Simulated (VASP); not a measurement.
# LiNbO3 (R3c) in VASP: further runs

The runs below take LiNbO3 through single point, with PBEsol.

Everything below comes from runs of VASP 6.6.1. Logs are shortened: lines on timing, memory, paths and dates and some standing lists are left out, and cuts for length are marked.

### 1 The cell of the first run

Symmetry: R3c, No. 161, trigonal system. The conventional cell has a = 5.134 Å, b = 5.134 Å, c = 13.827 Å, α = 90.00°, β = 90.00°, γ = 120.00°. Li (site symmetry 3) has 6 O at 2.05 to 2.24 Å within 2.7 Å. Nb (site symmetry 3) has 6 O at 1.88 to 2.12 Å within 2.5 Å. O (site symmetry 1) has 2 Nb at 1.88 to 2.12 Å and 2 Li at 2.05 to 2.24 Å within 2.5 Å.

### 2 Single point, PBEsol

File INCAR:

```
SYSTEM = LiNbO3
PREC = Accurate ; ENCUT = 750
EDIFF = 1E-6 ; ISMEAR = 0
SIGMA = 0.02 ; LREAL = .FALSE.
LASPH = .TRUE. ; NELM = 120
ALGO = Normal ; ISIF = 2
LWAVE = .FALSE. ; LCHARG = .FALSE.
GGA = PS ; NBANDS = 45
GGA_COMPAT = .FALSE.
```

File KPOINTS:

```
Automatic mesh
0
G
  6 6 6
  0 0 0
```

File POSCAR:

```
LiNbO3
1.0
    2.5670908801      1.4821106090      4.6088339257
   -2.5670908801      1.4821106090      4.6088339257
    0.0000000000     -2.9642212230      4.6088339241
Li Nb O
2 2 6
Direct
    0.7182426316      0.7182426316      0.7182426316
    0.2182426316      0.2182426316      0.2182426316
    1.0006054842      1.0006054842      1.0006054842
    0.5006054842      0.5006054842      0.5006054842
    0.2804831997      0.6390242230      0.8898294614
    0.6390242230      0.8898294614      0.2804831997
    0.8898294614      0.2804831997      0.6390242230
    0.3898294614      0.1390242230      0.7804831997
    0.7804831997      0.3898294614      0.1390242230
    0.1390242230      0.7804831997      0.3898294614
```

Potentials or basis: VASP PAW PBE potentials, release 64 (Li_sv, Nb_sv, O).

Run with:

```sh
cat potpaw_PBE.64/Li_sv/POTCAR potpaw_PBE.64/Nb_sv/POTCAR potpaw_PBE.64/O/POTCAR > POTCAR
mpirun -np 1 vasp_std > vasp.out
```

OUTCAR:

```text
SYSTEM = LiNbO3
   PREC = Accurate
   ENCUT = 750
   EDIFF = 1E-6
   ISMEAR = 0
   LREAL = .FALSE.
   LASPH = .TRUE.
   NELM = 120
   ISIF = 2
   GGA = PS

 ion  position               nearest neighbor table
   1  0.718  0.718  0.718-   8 2.05  10 2.05   9 2.05   7 2.24   5 2.24   6 2.24
   2  0.218  0.218  0.218-   6 2.05   5 2.05   7 2.05   9 2.24  10 2.24   8 2.24
   3  0.001  0.001  0.001-   5 1.88   6 1.88   7 1.88   9 2.12   8 2.12  10 2.12
   4  0.501  0.501  0.501-  10 1.88   8 1.88   9 1.88   7 2.12   6 2.12   5 2.12
   5  0.280  0.639  0.890-   3 1.88   2 2.05   4 2.12   1 2.24
   6  0.639  0.890  0.280-   3 1.88   2 2.05   4 2.12   1 2.24
   7  0.890  0.280  0.639-   3 1.88   2 2.05   4 2.12   1 2.24
   8  0.390  0.139  0.780-   4 1.88   1 2.05   3 2.12   2 2.24
   9  0.780  0.390  0.139-   4 1.88   1 2.05   3 2.12   2 2.24
  10  0.139  0.780  0.390-   4 1.88   1 2.05   3 2.12   2 2.24

  LATTYP: Found a trigonal (rhomboedric) cell.
 ALAT       =     5.4797771486
 COS(alpha) =     0.5610786671

  Lattice vectors:

 A1 = (   2.5670908801,   1.4821106090,   4.6088339257)
 A2 = (  -2.5670908801,   1.4821106090,   4.6088339257)
 A3 = (   0.0000000000,  -2.9642212230,   4.6088339241)

Analysis of symmetry for initial positions (statically):
=====================================================================
 Subroutine PRICEL returns:
 Original cell was already a primitive cell.

 Routine SETGRP: Setting up the symmetry group for a
 trigonal (rhombohedral) supercell.

 Subroutine GETGRP returns: Found  6 space group operations
 (whereof  3 operations were pure point group operations)
 out of a pool of 12 trial point group operations.

The static configuration has the point symmetry C_3 .
 The point group associated with its full space group is C_3v.

Analysis of symmetry for dynamics (positions and initial velocities):
=====================================================================
 Subroutine PRICEL returns:
 Original cell was already a primitive cell.

 Routine SETGRP: Setting up the symmetry group for a
 trigonal (rhombohedral) supercell.

 Subroutine GETGRP returns: Found  6 space group operations
 (whereof  3 operations were pure point group operations)
 out of a pool of 12 trial point group operations.

The dynamic configuration has the point symmetry C_3 .
 The point group associated with its full space group is C_3v.

 Subroutine INISYM returns: Found  6 space group operations
 (whereof  3 operations are pure point group operations),
 and found     1 'primitive' translations

----------------------------------------------------------------------------------------

                                     Primitive cell

  volume of cell :     105.2117

  direct lattice vectors                    reciprocal lattice vectors
     2.567090880  1.482110609  4.608833926     0.194773003  0.112452246  0.072324874
    -2.567090880  1.482110609  4.608833926    -0.194773003  0.112452246  0.072324874
     0.000000000 -2.964221223  4.608833924     0.000000000 -0.224904492  0.072324874

  length of vectors
     5.479777149  5.479777149  5.479777149     0.236247577  0.236247577  0.236247577

  position of ions in fractional coordinates (direct lattice)
     0.718242632  0.718242632  0.718242632
     0.218242632  0.218242632  0.218242632
     0.000605484  0.000605484  0.000605484
     0.500605484  0.500605484  0.500605484
     0.280483200  0.639024223  0.889829461
     0.639024223  0.889829461  0.280483200
     0.889829461  0.280483200  0.639024223
     0.389829461  0.139024223  0.780483200
     0.780483200  0.389829461  0.139024223
     0.139024223  0.780483200  0.389829461

  ion indices of the primitive-cell ions
   primitive index   ion index
                 1           1
                 2           2
                 3           3
                 4           4
                 5           5
                 6           6
                 7           7
                 8           8
                 9           9
                10          10

----------------------------------------------------------------------------------------

 KPOINTS: Automatic mesh

Automatic generation of k-mesh.
 Grid dimensions read from file:
 generate k-points for:    6    6    6

 Generating k-lattice:

  Cartesian coordinates                     Fractional coordinates (reciprocal lattice)
     0.032462167  0.018742041  0.012054146     0.166666667  0.000000000  0.000000000
    -0.032462167  0.018742041  0.012054146     0.000000000  0.166666667  0.000000000
     0.000000000 -0.037484082  0.012054146     0.000000000  0.000000000  0.166666667

  Length of vectors
     0.039374596  0.039374596  0.039374596

  Shift w.r.t. Gamma in fractional coordinates (k-lattice)
     0.000000000  0.000000000  0.000000000

 Subroutine IBZKPT returns following result:
 ===========================================

 Found     32 irreducible k-points:

 Following reciprocal coordinates:
            Coordinates               Weight
  0.000000  0.000000  0.000000      1.000000
  0.166667 -0.000000  0.000000      6.000000
  0.333333 -0.000000 -0.000000      6.000000
  0.500000 -0.000000 -0.000000      3.000000
  0.166667  0.166667 -0.000000      6.000000
  0.333333  0.166667 -0.000000     12.000000
[... 16 lines left out ...]
  0.500000  0.500000  0.166667      6.000000
 -0.333333  0.500000  0.166667     12.000000
 [... further k-points ...]
   k-points           NKPTS =     32   k-points in BZ     NKDIM =     32   number of bands    NBANDS=     45
   number of dos      NEDOS =    301   number of ions     NIONS =     10
   total plane-waves  NPLWV = 125000
   dimension x,y,z NGX =    50 NGY =   50 NGZ =   50
   dimension x,y,z NGXF=   100 NGYF=  100 NGZF=  100
   ions per type =               2   2   6
   NGX,Y,Z   is equivalent  to a cutoff of  15.17, 15.17, 15.17 a.u.
   NGXF,Y,Z  is equivalent  to a cutoff of  30.34, 30.34, 30.34 a.u.
 SYSTEM =  LiNbO3
   PREC   = accura    normal or accurate (medium, high low for compatibility)
   ISTART =      0    job   : 0-new  1-cont  2-samecut
   ICHARG =      2    charge: 1-file 2-atom 10-const
   ISPIN  =      1    spin polarized calculation?
   LNONCOLLINEAR =      F non collinear calculations
   LSORBIT =      F    spin-orbit coupling
   LASPH  =      T    aspherical Exc in radial PAW
   ENCUT  =  750.0 eV  55.12 Ry    7.42 a.u.  12.24 12.24 12.24*2*pi/ulx,y,z
   NELM   =    120;   NELMIN=  2; NELMDL= -5     # of ELM steps
   EDIFF  = 0.1E-05   stopping-criterion for ELM
   LREAL  =      F    real-space projection
   EDIFFG = 0.1E-04   stopping-criterion for IOM
   NSW    =      0    number of steps for IOM
   IBRION =     -1    ionic relax: 0-MD 1-quasi-New 2-CG
   NFREE  =      0    steps in history (QN), initial steepest desc. (CG)
   ISIF   =      2    stress and relaxation
   ISYM   =      2    0-nonsym 1-usesym 2-fastsym
   POTIM  = 0.5000    time-step for ionic-motion
   TEBEG  =    0.0;   TEEND  =   0.0 temperature during run
   PSTRESS=    0.0 pullay stress
   NELECT =      68.0000    total number of electrons
   NUPDOWN=      -1.0000    fix difference up-down
   EMIN   =  10.00;   EMAX   =-10.00  energy-range for DOS
   EFERMI =   0.00;   METHOD = LEGACY
   ISMEAR =     0;   SIGMA  =   0.02  broadening in eV -4-tet -1-fermi 0-gaus
   EFERMI_NEDOS =   21; number of points for ismear=-14 and -15
   IALGO  =     38    algorithm
   IMIX   =      4    mixing-type and parameters
     AMIX     =   0.40;   BMIX     =  1.00
     AMIX_MAG =   1.60;   BMIX_MAG =  1.00
  volume/ion in A,a.u.               =      10.52        71.00
  Fermi-wavevector in a.u.,A,eV,Ry     =   1.415434  2.674783 27.258654  2.003455
  Thomas-Fermi vector in A             =   2.536873
   LORBIT       =      0    0 simple, 1 ext, 2 COOP (PROOUT), +10 PAW based schemes
   GGA     = PS    functional components
   LHFCALC =     F    Hartree Fock is set to
   AEXX    =    0.0000 exact exchange contribution
   IVDW    =     0    specifies the selected vdW correction
   LEPSILON=     F    determine dielectric tensor
   LRPA    =     F    only Hartree local field effects (RPA)
 non-spin polarized calculation
 Gauss-broadening in eV      SIGMA  =   0.02
  energy-cutoff  :      750.00
  volume of cell :      105.21
 maximum number of plane-waves:      4935
 NGX is ok and might be reduce to    50

 number of electron      68.0000001 magnetization

 Free energy of the ion-electron system (eV)
  ---------------------------------------------------
  ext. energy  EPLUGINS =         0.00000000
  ---------------------------------------------------
  free energy    TOTEN  =       -83.48032031 eV

  energy without entropy =      -83.48032031  energy(sigma->0) =      -83.48032031

 E-fermi :   3.7632     XC(G=0): -11.1013

 val. band max:        3.5229996043   @ k =   0.1667   0.1667   0.1667
 cond. band min:       7.0422124190   @ k =   0.0000   0.0000   0.0000
 fundamental gap:      3.5192128147
 Fermi energy:         3.7632023036

 k-point     1 :       0.0000    0.0000    0.0000
  band No.  band energies     occupation
      1     -50.5125      2.00000
      2     -50.4962      2.00000
      3     -38.2804      2.00000
      4     -38.2773      2.00000
      5     -26.8700      2.00000
      6     -26.8700      2.00000
[... 37 lines left out ...]
     44      13.5895      0.00000
     45      13.6763      0.00000

 k-point     2 :       0.1667   -0.0000    0.0000
  band No.  band energies     occupation
      1     -50.5114      2.00000
      2     -50.4973      2.00000
      3     -38.2802      2.00000
      4     -38.2775      2.00000
      5     -26.8609      2.00000
      6     -26.8595      2.00000
[... 1048 lines left out ...]
 k-point    24 :      -0.3333    0.5000    0.1667
  band No.  band energies     occupation
      1     -50.5056      2.00000
      2     -50.5029      2.00000
      3     -38.2792      2.00000
      4     -38.2787      2.00000
      5     -26.8735      2.00000
      6     -26.8716      2.00000
[... 37 lines left out ...]
     44      13.1233      0.00000
     45      13.9543      0.00000

 [... further k-points ...]

------------------------ aborting loop because EDIFF is reached ----------------------------------------

  FORCE on cell =-STRESS in cart. coord.  units (eV):
  Direction    XX          YY          ZZ          XY          YZ          ZX
  --------------------------------------------------------------------------------------
  -------------------------------------------------------------------------------------
  Total       -0.2377989     -0.2377989     -0.2555782      0.0000000      0.0000000      0.0000000
  in kB       -3.6212311     -3.6212311     -3.8919769      0.0000000      0.0000000      0.0000000
  external PRESSURE =      -3.7114797 kB  Pullay stress =       0.0000000 kB

 VOLUME and BASIS-vectors are now :
 -----------------------------------------------------------------------------
  energy-cutoff  :      750.00
  volume of cell :      105.21
      direct lattice vectors                 reciprocal lattice vectors
     2.567090880  1.482110609  4.608833926     0.194773003  0.112452246  0.072324874
    -2.567090880  1.482110609  4.608833926    -0.194773003  0.112452246  0.072324874
     0.000000000 -2.964221223  4.608833924     0.000000000 -0.224904492  0.072324874

 POSITION                                       TOTAL-FORCE (eV/Angst)
 -----------------------------------------------------------------------------------
      0.00000     -0.00000      9.93078         0.000000     -0.000000      0.000743
      0.00000     -0.00000      3.01753         0.000000     -0.000000      0.000743
      0.00000     -0.00000      0.00837         0.000000     -0.000000      0.043899
      0.00000     -0.00000      6.92162         0.000000     -0.000000      0.043899
     -0.92041     -1.27484      8.33893        -0.000443      0.012704     -0.014881
     -0.64384      1.43452      8.33893         0.011223     -0.005969     -0.014881
      1.56425     -0.15968      8.33893        -0.010781     -0.006736     -0.014881
      0.64384     -1.52971      6.03452        -0.011223     -0.005969     -0.014881
      1.00284      1.32243      6.03452         0.010781     -0.006736     -0.014881
     -1.64668      0.20727      6.03452         0.000443      0.012704     -0.014881
 -----------------------------------------------------------------------------------
    total drift:                               -0.000000      0.000000      0.000352

  FREE ENERGIE OF THE ION-ELECTRON SYSTEM (eV)
  ---------------------------------------------------
  free  energy   TOTEN  =       -83.4803203056 eV

  energy  without entropy=      -83.4803203056  energy(sigma->0) =      -83.48032031
```

It took 7 min on 1 thread of Oxide Virtual Turin-like, shared host; peak memory 0.42 GiB.

Results:

```
Free energy            : -83.4803 eV
Pressure               : -0.4 GPa
Largest force          : 0.044 eV/Å
Band gap on the k mesh : 3.52 eV (least direct gap 3.53 eV)
```

Forces on the atoms (eV/Å):
```
Li   0.000  0.000  0.001
Li   0.000  0.000  0.001
Nb   0.000  0.000  0.044
Nb   0.000  0.000  0.044
O    0.000  0.013 -0.015
O    0.011 -0.006 -0.015
O   -0.011 -0.007 -0.015
O   -0.011 -0.006 -0.015
O    0.011 -0.007 -0.015
O    0.000  0.013 -0.015
```

Levels at points of the mesh, in eV from the valence-band top:
| k point | band 30 | band 31 | band 32 | band 33 | band 34 | band 35 | band 36 | band 37 | band 38 | band 39 |
| --- | --- | --- | --- | --- | --- | --- | --- | --- | --- | --- |
| (0.00, 0.00, 0.00) | -0.67 | -0.67 | -0.50 | -0.01 | -0.01 | 3.52 | 3.52 | 3.97 | 5.15 | 5.15 |
| (0.50, 0.00, 0.00) | -0.44 | -0.30 | -0.30 | -0.22 | -0.22 | 3.88 | 3.88 | 4.70 | 4.70 | 4.92 |
| (0.50, 0.50, 0.00) | -0.97 | -0.70 | -0.67 | -0.47 | -0.20 | 3.60 | 4.10 | 4.60 | 4.61 | 5.26 |
| (0.50, 0.50, 0.50) | -0.64 | -0.32 | -0.32 | -0.32 | -0.32 | 4.62 | 4.62 | 4.84 | 4.84 | 4.84 |

Caveat: the PAW data sets were made with another functional, which shifts forces and pressure a little.

### 3 Single point, PBEsol (atoms moved along the polar distortion)

File INCAR:

```
SYSTEM = LiNbO3
PREC = Accurate
ENCUT = 750
EDIFF = 1E-6
ISMEAR = 0
SIGMA = 0.01
LREAL = .FALSE.
LASPH = .TRUE.
NELM = 120
ALGO = Normal
ISIF = 2
LWAVE = .FALSE.
LCHARG = .FALSE.
GGA = PS
NBANDS = 45
GGA_COMPAT = .FALSE.
```

File KPOINTS:

```
regular mesh
0
G
  6 6 6
  0 0 0
```

POSCAR is that of step 2.

Potentials or basis: VASP PAW PBE potentials, release 64 (Li_sv, Nb_sv, O).

Run with:

```sh
cat potpaw_PBE.64/Li_sv/POTCAR potpaw_PBE.64/Nb_sv/POTCAR potpaw_PBE.64/O/POTCAR > POTCAR
mpirun -np 1 vasp_std > vasp.out
```

Run time: 8.5 min. Hardware: 1 thread of Oxide Virtual Turin-like, shared host; peak memory 0.42 GiB.

Results (log left out):

| Item | Value |
| --- | --- |
| Free energy | -83.4803 eV |
| Pressure | -0.4 GPa |
| Largest force | 0.044 eV/Å |
| Band gap on the k mesh | 3.52 eV (least direct gap 3.53 eV) |

Forces in eV/Å, atoms in the order of the input:
```
Li   0.000  0.000  0.001
Li   0.000  0.000  0.001
Nb   0.000  0.000  0.044
Nb   0.000  0.000  0.044
O    0.000  0.013 -0.015
O    0.011 -0.006 -0.015
O   -0.011 -0.007 -0.015
O   -0.011 -0.006 -0.015
O    0.011 -0.007 -0.015
O    0.000  0.013 -0.015
```

Levels at points of the mesh, in eV from the valence-band top:
| k point | band 32 | band 33 | band 34 | band 35 | band 36 | band 37 |
| --- | --- | --- | --- | --- | --- | --- |
| (0.00, 0.00, 0.00) | -0.50 | -0.01 | -0.01 | 3.52 | 3.52 | 3.97 |
| (0.50, 0.00, 0.00) | -0.30 | -0.22 | -0.22 | 3.88 | 3.88 | 4.70 |
| (0.50, 0.50, 0.00) | -0.67 | -0.47 | -0.20 | 3.60 | 4.10 | 4.60 |
| (0.50, 0.50, 0.50) | -0.32 | -0.32 | -0.32 | 4.62 | 4.62 | 4.84 |

Caveat: the cell differs from its parent crystal (atoms moved along the polar distortion); the PAW data sets were made with another functional, which shifts forces and pressure a little. A k mesh can miss the band edges.

### 4 Single point, PBEsol (atoms moved along the polar distortion)

File INCAR:

```
SYSTEM = LiNbO3
PREC = Accurate
ENCUT = 750
EDIFF = 1E-6
ISMEAR = 0
SIGMA = 0.01
LREAL = .False.
LASPH = .True.
NELM = 120
ALGO = Normal
ISIF = 2
LWAVE = .False.
LCHARG = .True.
GGA = PS
LELF = .True.
LVHAR = .True.
NBANDS = 45
GGA_COMPAT = .False.
```

File KPOINTS:

```
regular mesh
0
Gamma
  6 6 6
  0 0 0
```

File POSCAR:

```
LiNbO3
1.0
    2.5670908801      1.4821106090      4.6088339257
   -2.5670908801      1.4821106090      4.6088339257
    0.0000000000     -2.9642212230      4.6088339241
Li Nb O
2 2 6
Direct
    0.7163517868      0.7163517868      0.7163517868
    0.2163517868      0.2163517868      0.2163517868
    0.9938602116      0.9938602116      0.9938602116
    0.4938602116      0.4938602116      0.4938602116
    0.2796640198      0.6386083896      0.8997005922
    0.6386083896      0.8997005922      0.2796640198
    0.8997005922      0.2796640198      0.6386083896
    0.3997005922      0.1386083896      0.7796640198
    0.7796640198      0.3997005922      0.1386083896
    0.1386083896      0.7796640198      0.3997005922
```

Run with:

```sh
cat potpaw_PBE.64/Li_sv/POTCAR potpaw_PBE.64/Nb_sv/POTCAR potpaw_PBE.64/O/POTCAR > POTCAR
mpirun -np 1 vasp_std > vasp.out
```

Wall time 6.6 min (1 thread of Oxide Virtual Turin-like, shared host); peak memory 0.43 GiB.

It converged, with:

* Free energy: -83.1875 eV
* Pressure: 4.5 GPa
* Largest force: 2.108 eV/Å
* Band gap on the k mesh: 4.10 eV (least direct gap 4.17 eV)

Forces on the atoms (eV/Å):
```
Li   0.000  0.000 -0.011
Li   0.000  0.000 -0.011
Nb   0.000  0.000  2.108
Nb   0.000  0.000  2.108
O    0.994  0.288 -0.699
O   -0.248 -1.005 -0.699
O   -0.747  0.717 -0.699
O    0.248 -1.005 -0.699
O    0.747  0.717 -0.699
O   -0.994  0.288 -0.699
```

Stress tensor (GPa, compression positive):
```
5.40 0.00 0.00
0.00 5.40 0.00
0.00 0.00 2.65
```

Levels at points of the mesh, in eV from the valence-band top:
```
           k point  band 32  band 33  band 34  band 35  band 36  band 37
(0.00, 0.00, 0.00)    -0.39     0.00     0.00     4.50     4.50     4.94
(0.50, 0.00, 0.00)    -0.23    -0.13    -0.13     4.17     4.17     5.17
(0.50, 0.50, 0.00)    -0.51    -0.35    -0.24     4.53     4.58     4.99
(0.50, 0.50, 0.50)    -0.35    -0.35    -0.35     5.01     5.01     5.34
```

Caveat: the cell differs from its parent crystal (atoms moved along the polar distortion); the cell stands under pressure; the PAW data sets were made with another functional, which shifts forces and pressure a little.

(Part 1 of 2 ends here.)
